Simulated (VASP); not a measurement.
Runs of VASP 6.6.1 on MnO. Symmetry: Fm-3m, No. 225, cubic system. Conventional cell: a = 4.444 Å, b = 4.444 Å, c = 4.444 Å, α = 90.00°, β = 90.00°, γ = 90.00°. Within 2.9 Å of Mn (site symmetry m-3m) lie 6 O at 2.22 Å. Within 2.9 Å of O (site symmetry m-3m) lie 6 Mn at 2.22 Å. 

```tsv
level	potentials or basis	U	k mesh	grid for exact exchange (PRECFOCK)	share of exact exchange	screening parameter	k mesh for the DOS	occupations for the DOS	gap on the mesh (eV)	pressure (GPa)	moment (μB)
PBE-based screened hybrid with 25 % exact exchange	VASP PAW PBE potentials, release 64 (Mn_pv, O)	-	6 × 6 × 6	Normal	0.25	0.20787 1/Å	-	-	(a)	1.8	5.00
PBE+U	VASP PAW PBE potentials, release 64 (Mn_sv, O)	Mn d U = 2.0 eV	10 × 10 × 10	-	-	-	15 × 15 × 15	tetrahedron	-	-	5.00
PBE-based screened hybrid with 35 % exact exchange	VASP PAW PBE potentials, release 64 (Mn_pv, O)	-	6 × 6 × 6	Normal	0.35	0.20787 1/Å	-	-	2.08	0.5	5.00
PBE-based screened hybrid with 15 % exact exchange	VASP PAW PBE potentials, release 64 (Mn_pv, O)	-	6 × 6 × 6	Normal	0.15	0.20787 1/Å	-	-	(b)	3.1	5.00
```

Alike in all rows: task single point; spin collinear, ferromagnetic start; cell as given; cutoff (eV) 520; smearing fermi-dirac 0.05 eV.

Estimate the missing entries.

(a) 1.25; (b) 0.43.

Caveats: a cell with one magnetic atom can't hold antiferromagnetic order, which such compounds often take; the PAW data sets were made with another functional, which shifts forces and pressure a little (at least some runs); the cell stands under pressure (at least some runs).

A k mesh can miss the band edges.

The runs don't all hold the same shells in valence.

Run times: 4 timed runs behind this (inputs of 2 atoms) took 91 s to 38 min of wall time each, on 1 to 4 MPI ranks of various AMD EPYC and Intel Xeon processors. Launch command of the longest: `mpirun -np 4 vasp_std > vasp.out`. The hosts were shared, so the times are rough.
